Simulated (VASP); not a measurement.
# CuO (Cccm) in VASP: settings compared

The runs below take CuO through single point, relaxation of cell and atoms, with PBEsol, PBE.

Everything below comes from runs of VASP 6.6.1. Logs are shortened: lines on timing, memory, paths and dates and some standing lists are left out, and cuts for length are marked.

**1. The cell of the first run**

The structure is orthorhombic, space group Cccm (No. 66). Conventional cell: a = 3.982 Å, b = 4.307 Å, c = 5.156 Å, α = 90.00°, β = 90.00°, γ = 90.00°. Within 2.6 Å of Cu (site symmetry 2/m) lie 4 O at 1.95 Å. Within 2.6 Å of O (site symmetry 222) lie 4 Cu at 1.95 Å and 2 O at 2.58 Å.

**2. Single point, PBEsol**

INCAR reads:

```
SYSTEM = CuO
PREC     = Accurate       ! precision mode
ENCUT    = 520            ! plane-wave cutoff, eV
EDIFF    = 1E-6           ! SCF threshold, eV
ISMEAR   = 0              ! smearing method
SIGMA    = 0.1            ! smearing width, eV
LREAL    = .False.        ! projectors in reciprocal space
LASPH    = .True.         ! aspherical terms in the spheres
NELM     = 80             ! most SCF steps
ALGO     = Normal         ! electronic algorithm
ISIF     = 2              ! what is computed and relaxed
LWAVE    = .False.        ! write WAVECAR
LCHARG   = .False.        ! write CHGCAR
GGA      = PS             ! functional
NBANDS   = 25             ! bands
```

KPOINTS reads:

```
regular mesh
0
Gamma
  20 20 12
  0 0 0
```

POSCAR reads:

```
CuO
1.0
    1.9909680000     -2.1535500000      0.0000000000
    1.9909680000      2.1535500000      0.0000000000
    0.0000000000      0.0000000000      5.1559280000
Cu O
2 2
Direct
    0.0000000000      0.5000000000      0.0000000000
    0.5000000000      0.0000000000      0.5000000000
    0.5000000000      0.5000000000      0.2500000000
    0.5000000000      0.5000000000      0.7500000000
```

Potentials or basis: VASP PAW PBE potentials, release 64 (Cu, O).

The run is started by

```console
cat potpaw_PBE.64/Cu/POTCAR potpaw_PBE.64/O/POTCAR > POTCAR
mpirun -np 1 vasp_std > vasp.out
```

OUTCAR:

```text
SYSTEM = CuO
   PREC = Accurate
   ENCUT = 520
   EDIFF = 1E-6
   ISMEAR = 0
   LREAL = .False.
   LASPH = .True.
   NELM = 80
   ISIF = 2
   GGA = PS

 ion  position               nearest neighbor table
   1  0.000  0.500  0.000-   3 1.95   4 1.95   3 1.95   4 1.95
   2  0.500  0.000  0.500-   3 1.95   4 1.95   3 1.95   4 1.95
   3  0.500  0.500  0.250-   1 1.95   2 1.95   2 1.95   1 1.95
   4  0.500  0.500  0.750-   1 1.95   2 1.95   2 1.95   1 1.95

  LATTYP: Found a base centered orthorhombic cell.
 ALAT       =     3.9819360000
 B/A-ratio  =     1.0816597755
 C/A-ratio  =     1.2948294498

  Lattice vectors:

 A1 = (   1.9909680000,  -2.1535500000,   0.0000000000)
 A2 = (   1.9909680000,   2.1535500000,   0.0000000000)
 A3 = (   0.0000000000,   0.0000000000,   5.1559280000)

Analysis of symmetry for initial positions (statically):
=====================================================================
 Subroutine PRICEL returns:
 Original cell was already a primitive cell.

 Routine SETGRP: Setting up the symmetry group for a
 base centered orthorhombic supercell.

 Subroutine GETGRP returns: Found  8 space group operations
 (whereof  4 operations were pure point group operations)
 out of a pool of  8 trial point group operations.

The static configuration has the point symmetry C_2h.
 The point group associated with its full space group is D_2h.

Analysis of symmetry for dynamics (positions and initial velocities):
=====================================================================
 Subroutine PRICEL returns:
 Original cell was already a primitive cell.

 Routine SETGRP: Setting up the symmetry group for a
 base centered orthorhombic supercell.

 Subroutine GETGRP returns: Found  8 space group operations
 (whereof  4 operations were pure point group operations)
 out of a pool of  8 trial point group operations.

The dynamic configuration has the point symmetry C_2h.
 The point group associated with its full space group is D_2h.

 Subroutine INISYM returns: Found  8 space group operations
 (whereof  4 operations are pure point group operations),
 and found     1 'primitive' translations

----------------------------------------------------------------------------------------

                                     Primitive cell

  volume of cell :      44.2136

  direct lattice vectors                    reciprocal lattice vectors
     1.990968000 -2.153550000  0.000000000     0.251134122 -0.232174781  0.000000000
     1.990968000  2.153550000  0.000000000     0.251134122  0.232174781  0.000000000
     0.000000000  0.000000000  5.155928000     0.000000000  0.000000000  0.193951506

  length of vectors
     2.932870809  2.932870809  5.155928000     0.342013854  0.342013854  0.193951506

  position of ions in fractional coordinates (direct lattice)
     0.000000000  0.500000000  0.000000000
     0.500000000  0.000000000  0.500000000
     0.500000000  0.500000000  0.250000000
     0.500000000  0.500000000  0.750000000

  ion indices of the primitive-cell ions
   primitive index   ion index
                 1           1
                 2           2
                 3           3
                 4           4

----------------------------------------------------------------------------------------

 KPOINTS: regular mesh

Automatic generation of k-mesh.
 Grid dimensions read from file:
 generate k-points for:   20   20   12

 Generating k-lattice:

  Cartesian coordinates                     Fractional coordinates (reciprocal lattice)
     0.012556706 -0.011608739  0.000000000     0.050000000  0.000000000  0.000000000
     0.012556706  0.011608739  0.000000000     0.000000000  0.050000000  0.000000000
     0.000000000  0.000000000  0.016162625     0.000000000  0.000000000  0.083333333

  Length of vectors
     0.017100693  0.017100693  0.016162625

  Shift w.r.t. Gamma in fractional coordinates (k-lattice)
     0.000000000  0.000000000  0.000000000

 Subroutine IBZKPT returns following result:
 ===========================================

 Found    777 irreducible k-points:

 Following reciprocal coordinates:
            Coordinates               Weight
  0.000000  0.000000  0.000000      1.000000
  0.050000  0.000000  0.000000      4.000000
  0.100000  0.000000  0.000000      4.000000
  0.150000  0.000000  0.000000      4.000000
  0.200000  0.000000  0.000000      4.000000
  0.250000 -0.000000  0.000000      4.000000
[... 16 lines left out ...]
 -0.400000  0.050000  0.000000      4.000000
 -0.350000  0.050000  0.000000      4.000000
 [... further k-points ...]
   k-points           NKPTS =    777   k-points in BZ     NKDIM =    777   number of bands    NBANDS=     25
   number of dos      NEDOS =    301   number of ions     NIONS =      4
   total plane-waves  NPLWV =  23040
   dimension x,y,z NGX =    24 NGY =   24 NGZ =   40
   dimension x,y,z NGXF=    48 NGYF=   48 NGZF=   80
   ions per type =               2   2
   NGX,Y,Z   is equivalent  to a cutoff of  13.60, 13.60, 12.90 a.u.
   NGXF,Y,Z  is equivalent  to a cutoff of  27.21, 27.21, 25.79 a.u.
 SYSTEM =  CuO
   PREC   = accura    normal or accurate (medium, high low for compatibility)
   ISTART =      0    job   : 0-new  1-cont  2-samecut
   ICHARG =      2    charge: 1-file 2-atom 10-const
   ISPIN  =      1    spin polarized calculation?
   LNONCOLLINEAR =      F non collinear calculations
   LSORBIT =      F    spin-orbit coupling
   LASPH  =      T    aspherical Exc in radial PAW
   ENCUT  =  520.0 eV  38.22 Ry    6.18 a.u.   5.45  5.45  9.59*2*pi/ulx,y,z
   NELM   =     80;   NELMIN=  2; NELMDL= -5     # of ELM steps
   EDIFF  = 0.1E-05   stopping-criterion for ELM
   LREAL  =      F    real-space projection
   EDIFFG = 0.1E-04   stopping-criterion for IOM
   NSW    =      0    number of steps for IOM
   IBRION =     -1    ionic relax: 0-MD 1-quasi-New 2-CG
   NFREE  =      0    steps in history (QN), initial steepest desc. (CG)
   ISIF   =      2    stress and relaxation
   ISYM   =      2    0-nonsym 1-usesym 2-fastsym
   POTIM  = 0.5000    time-step for ionic-motion
   TEBEG  =    0.0;   TEEND  =   0.0 temperature during run
   PSTRESS=    0.0 pullay stress
   NELECT =      34.0000    total number of electrons
   NUPDOWN=      -1.0000    fix difference up-down
   EMIN   =  10.00;   EMAX   =-10.00  energy-range for DOS
   EFERMI =   0.00;   METHOD = LEGACY
   ISMEAR =     0;   SIGMA  =   0.10  broadening in eV -4-tet -1-fermi 0-gaus
   EFERMI_NEDOS =   21; number of points for ismear=-14 and -15
   IALGO  =     38    algorithm
   IMIX   =      4    mixing-type and parameters
     AMIX     =   0.40;   BMIX     =  1.00
     AMIX_MAG =   1.60;   BMIX_MAG =  1.00
  volume/ion in A,a.u.               =      11.05        74.59
  Fermi-wavevector in a.u.,A,eV,Ry     =   1.499854  2.834314 30.607167  2.249563
  Thomas-Fermi vector in A             =   2.611430
   LORBIT       =      0    0 simple, 1 ext, 2 COOP (PROOUT), +10 PAW based schemes
   GGA     = PS    functional components
   LHFCALC =     F    Hartree Fock is set to
   AEXX    =    0.0000 exact exchange contribution
   IVDW    =     0    specifies the selected vdW correction
   LEPSILON=     F    determine dielectric tensor
   LRPA    =     F    only Hartree local field effects (RPA)
 non-spin polarized calculation
 Gauss-broadening in eV      SIGMA  =   0.10
  energy-cutoff  :      520.00
  volume of cell :       44.21
 maximum number of plane-waves:      1213
 NGX is ok and might be reduce to    24

 number of electron      33.9999999 magnetization

 Free energy of the ion-electron system (eV)
  ---------------------------------------------------
  ext. energy  EPLUGINS =         0.00000000
  ---------------------------------------------------
  free energy    TOTEN  =       -21.45627531 eV

  energy without entropy =      -21.44568922  energy(sigma->0) =      -21.45098227

 E-fermi :   4.7442     XC(G=0): -11.6083

 val. band max:        4.7430440547   @ k =   0.4000   0.2000   0.4167
 cond. band min:       4.7455115702   @ k =  -0.3500   0.3000   0.3333
 fundamental gap:      0.0024675154
 Fermi energy:         4.7442010680

 k-point     1 :       0.0000    0.0000    0.0000
  band No.  band energies     occupation
      1     -14.9828      2.00000
      2     -13.6530      2.00000
      3      -3.4236      2.00000
      4      -0.7658      2.00000
      5      -0.6031      2.00000
      6       1.0187      2.00000
[... 17 lines left out ...]
     24      19.2498      0.00000
     25      19.4647      0.00000

 k-point     2 :       0.0500    0.0000    0.0000
  band No.  band energies     occupation
      1     -14.9691      2.00000
      2     -13.6490      2.00000
      3      -3.4000      2.00000
      4      -0.7696      2.00000
      5      -0.6070      2.00000
      6       0.8475      2.00000
[... 17 lines left out ...]
     24      19.2351      0.00000
     25      19.4821      0.00000

 k-point     3 :       0.1000    0.0000    0.0000
  band No.  band energies     occupation
      1     -14.9290      2.00000
      2     -13.6366      2.00000
      3      -3.3306      2.00000
      4      -0.7854      2.00000
      5      -0.6106      2.00000
      6       0.4530      2.00000
[... 17 lines left out ...]
     24      19.3780      0.00000
     25      19.5120      0.00000

 k-point     4 :       0.1500    0.0000    0.0000
  band No.  band energies     occupation
      1     -14.8656      2.00000
      2     -13.6172      2.00000
      3      -3.2202      2.00000
      4      -0.8184      2.00000
      5      -0.6001      2.00000
      6      -0.0282      2.00000
[... 17 lines left out ...]
     24      19.5070      0.00000
     25      19.5855      0.00000
[... 477 lines left out ...]
 k-point    22 :      -0.4500    0.0500    0.0000
  band No.  band energies     occupation
      1     -14.3748      2.00000
      2     -13.4763      2.00000
      3      -2.3581      2.00000
      4      -2.2768      2.00000
      5      -0.8478      2.00000
      6      -0.4319      2.00000
[... 17 lines left out ...]
     24      17.1473      0.00000
     25      19.1863      0.00000

 k-point    23 :      -0.4000    0.0500    0.0000
  band No.  band energies     occupation
      1     -14.4233      2.00000
      2     -13.4897      2.00000
      3      -2.4260      2.00000
      4      -2.1173      2.00000
      5      -0.8694      2.00000
      6      -0.4472      2.00000
[... 17 lines left out ...]
     24      17.7599      0.00000
     25      19.3207      0.00000

 k-point    24 :      -0.3500    0.0500    0.0000
  band No.  band energies     occupation
      1     -14.4966      2.00000
      2     -13.5104      2.00000
      3      -2.5582      2.00000
      4      -1.8317      2.00000
      5      -0.8879      2.00000
      6      -0.4737      2.00000
[... 17 lines left out ...]
     24      18.3735      0.00000
     25      19.4423      0.00000

 [... further k-points ...]

------------------------ aborting loop because EDIFF is reached ----------------------------------------

  FORCE on cell =-STRESS in cart. coord.  units (eV):
  Direction    XX          YY          ZZ          XY          YZ          ZX
  --------------------------------------------------------------------------------------
  -------------------------------------------------------------------------------------
  Total       -1.1240604     -1.5257522     -1.8301513      0.0000000      0.0000000      0.0000000
  in kB      -40.7327879    -55.2889723    -66.3195382      0.0000000      0.0000000      0.0000000
  external PRESSURE =     -54.1137662 kB  Pullay stress =       0.0000000 kB

 VOLUME and BASIS-vectors are now :
 -----------------------------------------------------------------------------
  energy-cutoff  :      520.00
  volume of cell :       44.21
      direct lattice vectors                 reciprocal lattice vectors
     1.990968000 -2.153550000  0.000000000     0.251134122 -0.232174781  0.000000000
     1.990968000  2.153550000  0.000000000     0.251134122  0.232174781  0.000000000
     0.000000000  0.000000000  5.155928000     0.000000000  0.000000000  0.193951506

 POSITION                                       TOTAL-FORCE (eV/Angst)
 -----------------------------------------------------------------------------------
      0.99548      1.07678      0.00000        -0.000000      0.000000     -0.000000
      0.99548     -1.07678      2.57796         0.000000      0.000000     -0.000000
      1.99097      0.00000      1.28898        -0.000000     -0.000000      0.000000
      1.99097      0.00000      3.86695        -0.000000     -0.000000     -0.000000
 -----------------------------------------------------------------------------------
    total drift:                                0.000000     -0.000000     -0.000000

  FREE ENERGIE OF THE ION-ELECTRON SYSTEM (eV)
  ---------------------------------------------------
  free  energy   TOTEN  =       -21.4562753144 eV

  energy  without entropy=      -21.4456892214  energy(sigma->0) =      -21.45098227
```

It took 14 min on 1 thread of AMD EPYC 7R13 (Zen 3), shared host; peak memory 0.7 GiB.

Results:

```yaml
Free_energy: -21.4563 eV
Pressure: -5.4 GPa
Band_gap_on_the_k_mesh: zero (bands 17 and 18 overlap by 1.10 eV)
```

Caveat: the cell stands under tension; the PAW data sets were made with another functional, which shifts forces and pressure a little; semilocal functionals often make such compounds metallic where correlation or magnetic order opens a gap, which also shifts bond lengths.

(Continued in part 2 of 2.)

The gap in the log of VASP goes by the Fermi energy; the results here count the filled bands.